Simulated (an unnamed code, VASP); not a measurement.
# Bi2Te3 in VASP and in the unnamed code

```xyz
5
Lattice="2.1930 1.2661 10.1657 -2.1930 1.2661 10.1657 0.0000 -2.5323 10.1657" Properties=species:S:1:pos:R:3 pbc="T T T"
Bi    0.0000    0.0000   12.1982
Bi    0.0000    0.0000   18.2988
Te    0.0000    0.0000    0.0000
Te    0.0000    0.0000    6.3981
Te    0.0000    0.0000   24.0989
```

Alike in both runs: functional PBE; k mesh 12 × 12 × 12; occupations fermi-dirac, width 0.02 eV; no spin polarisation.

The unnamed code relaxed the structure, and its values are those at the end. VASP's run is a single point on that final structure, the one shown.

|  | VASP | unnamed code |
| --- | --- | --- |
| version | VASP 6.6.1 | unnamed code |
| potentials or method | VASP PAW PBE potentials, release 64 (Bi_d, Te) | plane-wave PAW, scalar-relativistic |
| plane-wave cutoff (eV) | 520 | 420 |
| valence electrons in the cell | 48 | 78 |

VASP gave:

- pressure (GPa): 2.0
- rms of the force components (eV/Å): 0.006

Question: Estimate the unnamed code's values.

Answer: Pressure (GPa): 2.0; rms of the force components (eV/Å): 0.000.

The functional is the same, so the differences come from potentials, cutoffs and numerics. VASP's potentials hold 48 valence electrons a cell and the unnamed code's 78, so a difference there can come from the potentials and not from the codes. The unnamed code's warnings: stress scf threshold loose.

Neither program's run includes spin-orbit coupling.

Cost of the runs:

|  | VASP | unnamed code |
| --- | --- | --- |
| wall time | not given | 194 s |
| run on | 1 core | 1 thread |
| processor | virtual AMD Turin | Intel Xeon Platinum 8259CL (Skylake/Cascade Lake) |
| launch command | `mpirun -np 1 vasp_std > vasp.out` | `dft run input.yaml --threads 1 --pin off --max-ram 3072MiB --backend cpu --events-out ev --progress --plain --runs-dir out` |

Each time is that of a single run on a shared host, so it is rough. The unnamed code's time covers its whole relaxation, of 3 steps. The unnamed code was a development build.
